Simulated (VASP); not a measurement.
# K2AlS5 (P4/mmm) in VASP: further runs

The runs below take K2AlS5 through single point, with PBE.

Program: VASP 6.6.1. These are calculated values, not measurements. Logs are shortened: lines on timing, memory, paths and dates and some standing lists are left out, and cuts for length are marked.

## 1. The cell of the first run

The structure is tetragonal, space group P4/mmm (No. 123). The conventional cell has a = 6.613 Å, b = 6.613 Å, c = 4.101 Å, α = 90.00°, β = 90.00°, γ = 90.00°. Within 4.2 Å of K (site symmetry mmm) lie 10 S at 3.12 to 3.31 Å and 4 Al at 3.89 Å and 2 K at 4.10 Å. Within 2.7 Å of Al (site symmetry 4/mmm) lie 6 S at 2.05 Å. Within 2.7 Å of S (site symmetry 4/mmm) lie 2 Al at 2.05 Å. Within 2.7 Å of S (site symmetry m2m) lie 1 Al at 2.05 Å.

## 2. Single point, PBE

INCAR

```
PREC = Accurate
ENCUT = 500
EDIFF = 1E-6
ISMEAR = 0
SIGMA = 0.0229
LREAL = False
LASPH = True
NELM = 120
ALGO = Normal
ISIF = 2
LWAVE = False
LCHARG = False
GGA = PE
NBANDS = 36
GGA_COMPAT = False
```

KPOINTS

```
Automatic mesh
0
Gamma
  3 3 5
```

POSCAR

```
K2AlS5
1.0
    6.6126000000      0.0000000000      0.0000000000
    0.0000000000      6.6126000000      0.0000000000
    0.0000000000      0.0000000000      4.1005880000
K Al S
2 1 5
Direct
    0.0000000000      0.5000000000      0.5000000000
    0.5000000000      0.0000000000      0.5000000000
    0.0000000000      0.0000000000      0.0000000000
    0.0000000000      0.0000000000      0.5000000000
    0.2190000000      0.2190000000      0.0000000000
    0.7810000000      0.2190000000      0.0000000000
    0.7810000000      0.7810000000      0.0000000000
    0.2190000000      0.7810000000      0.0000000000
```

Potentials or basis: VASP PAW PBE potentials, release 64 (K_sv, Al, S).

Started as:

```
$ cat potpaw_PBE.64/K_sv/POTCAR potpaw_PBE.64/Al/POTCAR potpaw_PBE.64/S/POTCAR > POTCAR
$ mpirun -np 1 vasp_std > vasp.out
```

OUTCAR:

```text
PREC = Accurate
   ENCUT = 500
   EDIFF = 1E-6
   ISMEAR = 0
   LREAL = False
   LASPH = True
   NELM = 120
   ISIF = 2
   GGA = PE

 ion  position               nearest neighbor table
   1  0.000  0.500  0.500-   5 3.12   6 3.12   7 3.12   8 3.12   5 3.12   6 3.12   7 3.12   8 3.12

   2  0.500  0.000  0.500-   5 3.12   6 3.12   7 3.12   8 3.12   5 3.12   6 3.12   7 3.12   8 3.12

   3  0.000  0.000  0.000-   5 2.05   6 2.05   7 2.05   8 2.05   4 2.05   4 2.05
   4  0.000  0.000  0.500-   3 2.05   3 2.05
   5  0.219  0.219  0.000-   3 2.05   2 3.12   1 3.12   1 3.12   2 3.12
   6  0.781  0.219  0.000-   3 2.05   2 3.12   1 3.12   1 3.12   2 3.12
   7  0.781  0.781  0.000-   3 2.05   2 3.12   1 3.12   1 3.12   2 3.12
   8  0.219  0.781  0.000-   3 2.05   2 3.12   1 3.12   1 3.12   2 3.12

  LATTYP: Found a simple tetragonal cell.
 ALAT       =     6.6126000000
 C/A-ratio  =     0.6201173517

  Lattice vectors:

 A1 = (   6.6126000000,   0.0000000000,   0.0000000000)
 A2 = (   0.0000000000,   6.6126000000,   0.0000000000)
 A3 = (   0.0000000000,   0.0000000000,   4.1005880000)

Analysis of symmetry for initial positions (statically):
=====================================================================
 Subroutine PRICEL returns:
 Original cell was already a primitive cell.

 Routine SETGRP: Setting up the symmetry group for a
 simple tetragonal supercell.

 Subroutine GETGRP returns: Found 16 space group operations
 (whereof 16 operations were pure point group operations)
 out of a pool of 16 trial point group operations.

The static configuration has the point symmetry D_4h.

Analysis of symmetry for dynamics (positions and initial velocities):
=====================================================================
 Subroutine PRICEL returns:
 Original cell was already a primitive cell.

 Routine SETGRP: Setting up the symmetry group for a
 simple tetragonal supercell.

 Subroutine GETGRP returns: Found 16 space group operations
 (whereof 16 operations were pure point group operations)
 out of a pool of 16 trial point group operations.

The dynamic configuration has the point symmetry D_4h.

 Subroutine INISYM returns: Found 16 space group operations
 (whereof 16 operations are pure point group operations),
 and found     1 'primitive' translations

----------------------------------------------------------------------------------------

                                     Primitive cell

  volume of cell :     179.3043

  direct lattice vectors                    reciprocal lattice vectors
     6.612600000  0.000000000  0.000000000     0.151226446  0.000000000  0.000000000
     0.000000000  6.612600000  0.000000000     0.000000000  0.151226446  0.000000000
     0.000000000  0.000000000  4.100588000     0.000000000  0.000000000  0.243867465

  length of vectors
     6.612600000  6.612600000  4.100588000     0.151226446  0.151226446  0.243867465

  position of ions in fractional coordinates (direct lattice)
     0.000000000  0.500000000  0.500000000
     0.500000000  0.000000000  0.500000000
     0.000000000  0.000000000  0.000000000
     0.000000000  0.000000000  0.500000000
     0.219000000  0.219000000  0.000000000
     0.781000000  0.219000000  0.000000000
     0.781000000  0.781000000  0.000000000
     0.219000000  0.781000000  0.000000000

  ion indices of the primitive-cell ions
   primitive index   ion index
                 1           1
                 2           2
                 3           3
                 4           4
                 5           5
                 6           6
                 7           7
                 8           8

----------------------------------------------------------------------------------------

 KPOINTS: Automatic mesh

Automatic generation of k-mesh.
 Grid dimensions read from file:
 generate k-points for:    3    3    5

 Generating k-lattice:

  Cartesian coordinates                     Fractional coordinates (reciprocal lattice)
     0.050408815  0.000000000  0.000000000     0.333333333  0.000000000  0.000000000
     0.000000000  0.050408815  0.000000000     0.000000000  0.333333333  0.000000000
     0.000000000  0.000000000  0.048773493     0.000000000  0.000000000  0.200000000

  Length of vectors
     0.050408815  0.050408815  0.048773493

  Shift w.r.t. Gamma in fractional coordinates (k-lattice)
     0.000000000  0.000000000  0.000000000

 Subroutine IBZKPT returns following result:
 ===========================================

 Found      9 irreducible k-points:

 Following reciprocal coordinates:
            Coordinates               Weight
  0.000000  0.000000  0.000000      1.000000
  0.333333  0.000000  0.000000      4.000000
  0.333333  0.333333  0.000000      4.000000
  0.000000  0.000000  0.200000      2.000000
  0.333333  0.000000  0.200000      8.000000
  0.333333  0.333333  0.200000      8.000000
  0.000000  0.000000  0.400000      2.000000
  0.333333  0.000000  0.400000      8.000000
  0.333333  0.333333  0.400000      8.000000
   k-points           NKPTS =      9   k-points in BZ     NKDIM =      9   number of bands    NBANDS=     36
   number of dos      NEDOS =    301   number of ions     NIONS =      8
   total plane-waves  NPLWV =  69120
   dimension x,y,z NGX =    48 NGY =   48 NGZ =   30
   dimension x,y,z NGXF=    96 NGYF=   96 NGZF=   60
   ions per type =               2   1   5
   NGX,Y,Z   is equivalent  to a cutoff of  12.07, 12.07, 12.16 a.u.
   NGXF,Y,Z  is equivalent  to a cutoff of  24.14, 24.14, 24.33 a.u.
 SYSTEM =  unknown system
   PREC   = accura    normal or accurate (medium, high low for compatibility)
   ISTART =      0    job   : 0-new  1-cont  2-samecut
   ICHARG =      2    charge: 1-file 2-atom 10-const
   ISPIN  =      1    spin polarized calculation?
   LNONCOLLINEAR =      F non collinear calculations
   LSORBIT =      F    spin-orbit coupling
   LASPH  =      T    aspherical Exc in radial PAW
   ENCUT  =  500.0 eV  36.75 Ry    6.06 a.u.  12.06 12.06  7.48*2*pi/ulx,y,z
   NELM   =    120;   NELMIN=  2; NELMDL= -5     # of ELM steps
   EDIFF  = 0.1E-05   stopping-criterion for ELM
   LREAL  =      F    real-space projection
   EDIFFG = 0.1E-04   stopping-criterion for IOM
   NSW    =      0    number of steps for IOM
   IBRION =     -1    ionic relax: 0-MD 1-quasi-New 2-CG
   NFREE  =      0    steps in history (QN), initial steepest desc. (CG)
   ISIF   =      2    stress and relaxation
   ISYM   =      2    0-nonsym 1-usesym 2-fastsym
   POTIM  = 0.5000    time-step for ionic-motion
   TEBEG  =    0.0;   TEEND  =   0.0 temperature during run
   PSTRESS=    0.0 pullay stress
   NELECT =      51.0000    total number of electrons
   NUPDOWN=      -1.0000    fix difference up-down
   EMIN   =  10.00;   EMAX   =-10.00  energy-range for DOS
   EFERMI =   0.00;   METHOD = LEGACY
   ISMEAR =     0;   SIGMA  =   0.02  broadening in eV -4-tet -1-fermi 0-gaus
   EFERMI_NEDOS =   21; number of points for ismear=-14 and -15
   IALGO  =     38    algorithm
   IMIX   =      4    mixing-type and parameters
     AMIX     =   0.40;   BMIX     =  1.00
     AMIX_MAG =   1.60;   BMIX_MAG =  1.00
  volume/ion in A,a.u.               =      22.41       151.25
  Fermi-wavevector in a.u.,A,eV,Ry     =   1.076634  2.034543 15.771062  1.159140
  Thomas-Fermi vector in A             =   2.212524
   LORBIT       =      0    0 simple, 1 ext, 2 COOP (PROOUT), +10 PAW based schemes
   GGA     = PE    functional components
   LHFCALC =     F    Hartree Fock is set to
   AEXX    =    0.0000 exact exchange contribution
   IVDW    =     0    specifies the selected vdW correction
   LEPSILON=     F    determine dielectric tensor
   LRPA    =     F    only Hartree local field effects (RPA)
 non-spin polarized calculation
 Gauss-broadening in eV      SIGMA  =   0.02
  energy-cutoff  :      500.00
  volume of cell :      179.30
 maximum number of plane-waves:      4563
   NGX = 25   NGY = 25   NGZ = 15

 number of electron      50.9999990 magnetization

 Free energy of the ion-electron system (eV)
  ---------------------------------------------------
  ext. energy  EPLUGINS =         0.00000000
  ---------------------------------------------------
  free energy    TOTEN  =       -24.99402492 eV

  energy without entropy =      -24.98922271  energy(sigma->0) =      -24.99162382

 E-fermi :   2.6350     XC(G=0):  -8.7615

 val. band max:        2.6333164364   @ k =   0.3333   0.3333   0.2000
 cond. band min:       2.6617638023   @ k =   0.3333   0.0000   0.2000
 fundamental gap:      0.0284473659
 Fermi energy:         2.6349976537

 k-point     1 :       0.0000    0.0000    0.0000
  band No.  band energies     occupation
      1     -26.2830      2.00000
      2     -26.2774      2.00000
      3     -12.6580      2.00000
      4     -10.5234      2.00000
      5     -10.5234      2.00000
      6      -9.8550      2.00000
[... 28 lines left out ...]
     35       8.9850      0.00000
     36      10.8527      0.00000

 k-point     2 :       0.3333    0.0000    0.0000
  band No.  band energies     occupation
      1     -26.2816      2.00000
      2     -26.2788      2.00000
      3     -12.7072      2.00000
      4     -10.4471      2.00000
      5     -10.2861      2.00000
      6      -9.9363      2.00000
[... 28 lines left out ...]
     35       9.6381      0.00000
     36       9.7067      0.00000

 k-point     3 :       0.3333    0.3333    0.0000
  band No.  band energies     occupation
      1     -26.2808      2.00000
      2     -26.2794      2.00000
      3     -12.7545      2.00000
      4     -10.1920      2.00000
      5     -10.1775      2.00000
      6      -9.9463      2.00000
[... 28 lines left out ...]
     35       9.6062      0.00000
     36       9.6818      0.00000
[... 157 lines left out ...]
 k-point     8 :       0.3333    0.0000    0.4000
  band No.  band energies     occupation
      1     -26.2716      2.00000
      2     -26.2693      2.00000
      3     -11.7237      2.00000
      4     -10.7365      2.00000
      5     -10.2730      2.00000
      6     -10.0099      2.00000
[... 28 lines left out ...]
     35      10.2791      0.00000
     36      10.3928      0.00000

 k-point     9 :       0.3333    0.3333    0.4000
  band No.  band energies     occupation
      1     -26.2710      2.00000
      2     -26.2698      2.00000
      3     -11.7192      2.00000
      4     -10.6742      2.00000
      5     -10.2972      2.00000
      6     -10.0879      2.00000
[... 28 lines left out ...]
     35      10.5022      0.00000
     36      10.5490      0.00000

------------------------ aborting loop because EDIFF is reached ----------------------------------------

  FORCE on cell =-STRESS in cart. coord.  units (eV):
  Direction    XX          YY          ZZ          XY          YZ          ZX
  --------------------------------------------------------------------------------------
  -------------------------------------------------------------------------------------
  Total       21.7647834     21.7647834     23.0786750      0.0000000      0.0000000     -0.0000000
  in kB      194.4797062    194.4797062    206.2200136      0.0000000      0.0000000     -0.0000000
  external PRESSURE =     198.3931420 kB  Pullay stress =       0.0000000 kB

 VOLUME and BASIS-vectors are now :
 -----------------------------------------------------------------------------
  energy-cutoff  :      500.00
  volume of cell :      179.30
      direct lattice vectors                 reciprocal lattice vectors
     6.612600000  0.000000000  0.000000000     0.151226446  0.000000000  0.000000000
     0.000000000  6.612600000  0.000000000     0.000000000  0.151226446  0.000000000
     0.000000000  0.000000000  4.100588000     0.000000000  0.000000000  0.243867465

 POSITION                                       TOTAL-FORCE (eV/Angst)
 -----------------------------------------------------------------------------------
      0.00000      3.30630      2.05029         0.000000     -0.000000      0.000000
      3.30630      0.00000      2.05029         0.000000     -0.000000      0.000000
      0.00000      0.00000      0.00000         0.000000     -0.000000      0.000000
      0.00000      0.00000      2.05029         0.000000     -0.000000      0.000000
      1.44816      1.44816      0.00000         3.017410      3.017410      0.000000
      5.16444      1.44816      0.00000        -3.017410      3.017410      0.000000
      5.16444      5.16444      0.00000        -3.017410     -3.017410      0.000000
      1.44816      5.16444      0.00000         3.017410     -3.017410     -0.000000
 -----------------------------------------------------------------------------------
    total drift:                                0.000000     -0.000000      0.000000

  FREE ENERGIE OF THE ION-ELECTRON SYSTEM (eV)
  ---------------------------------------------------
  free  energy   TOTEN  =       -24.9940249239 eV

  energy  without entropy=      -24.9892227127  energy(sigma->0) =      -24.99162382
```

It took 2.1 min on 1 thread of Intel Xeon 8259CL, shared host; peak memory 0.26 GiB.

What came out:

- Free energy: -24.9940 eV
- Pressure: 19.8 GPa
- Largest force: 4.267 eV/Å
- Band gap on the k mesh: zero (an odd number of electrons rules out a gap without spin polarisation)

Forces on the atoms (eV/Å):
```
K    0.000  0.000  0.000
K    0.000  0.000  0.000
Al   0.000  0.000  0.000
S    0.000  0.000  0.000
S    3.017  3.017  0.000
S   -3.017  3.017  0.000
S   -3.017 -3.017  0.000
S    3.017 -3.017  0.000
```

Levels at points of the mesh, in eV from the Fermi level:
```tsv
k point	band 22	band 23	band 24	band 25	band 26	band 27	band 28	band 29
(0.00, 0.00, 0.00)	-1.40	-0.43	-0.27	-0.06	0.08	0.08	0.80	3.75
```

Caveat: the cell stands under pressure; an odd number of electrons without spin polarisation forces a metal; a magnetic or distorted state may lie lower.

## 3. Single point, PBE

INCAR

```
SYSTEM = K2AlS5
PREC = Accurate
ENCUT = 500
EDIFF = 1E-6
ISMEAR = 0
SIGMA = 0.0229
LREAL = .FALSE.
LASPH = .TRUE.
NELM = 120
ALGO = Normal
ISIF = 2
LWAVE = .FALSE.
LCHARG = .TRUE.
GGA = PE
LELF = .TRUE.
LVHAR = .TRUE.
NBANDS = 36
GGA_COMPAT = .FALSE.
```

KPOINTS

```
Automatic mesh
0
Gamma
  3 3 5
  0.5 0.5 0.5
```

POSCAR is that of step 2.

Potentials or basis: VASP PAW PBE potentials, release 64 (K_sv, Al, S).

Started as:

```
$ cat potpaw_PBE.64/K_sv/POTCAR potpaw_PBE.64/Al/POTCAR potpaw_PBE.64/S/POTCAR > POTCAR
$ mpirun -np 1 vasp_std > vasp.out
```

Wall time 1.9 min (1 thread of Intel Xeon 8259CL, shared host); peak memory 0.27 GiB.

Results (log left out):

```
Free energy            : -24.9805 eV
Pressure               : 19.9 GPa
Largest force          : 4.112 eV/Å
Band gap on the k mesh : zero (an odd number of electrons rules out a gap without spin polarisation)
```

Forces on the atoms (eV/Å):
```
K    0.000  0.000  0.000
K    0.000  0.000  0.000
Al   0.000  0.000  0.000
S    0.000  0.000  0.000
S    2.908  2.908  0.000
S   -2.908  2.908  0.000
S   -2.908 -2.908  0.000
S    2.908 -2.908  0.000
```

Stress tensor (GPa, compression positive):
```
18.73  0.00  0.00
 0.00 18.73  0.00
 0.00  0.00 22.21
```

Levels at points of the mesh, in eV from the Fermi level:
| k point | band 22 | band 23 | band 24 | band 25 | band 26 | band 27 | band 28 | band 29 | band 30 | band 31 |
| --- | --- | --- | --- | --- | --- | --- | --- | --- | --- | --- |
| (0.50, 0.50, 0.50) | -1.25 | -0.91 | -0.91 | -0.63 | -0.37 | 0.39 | 0.39 | 6.51 | 6.97 | 6.99 |

Caveat: the cell stands under pressure; an odd number of electrons without spin polarisation forces a metal; a magnetic or distorted state may lie lower.

The gap in the log of VASP goes by the Fermi energy; the results here count the filled bands.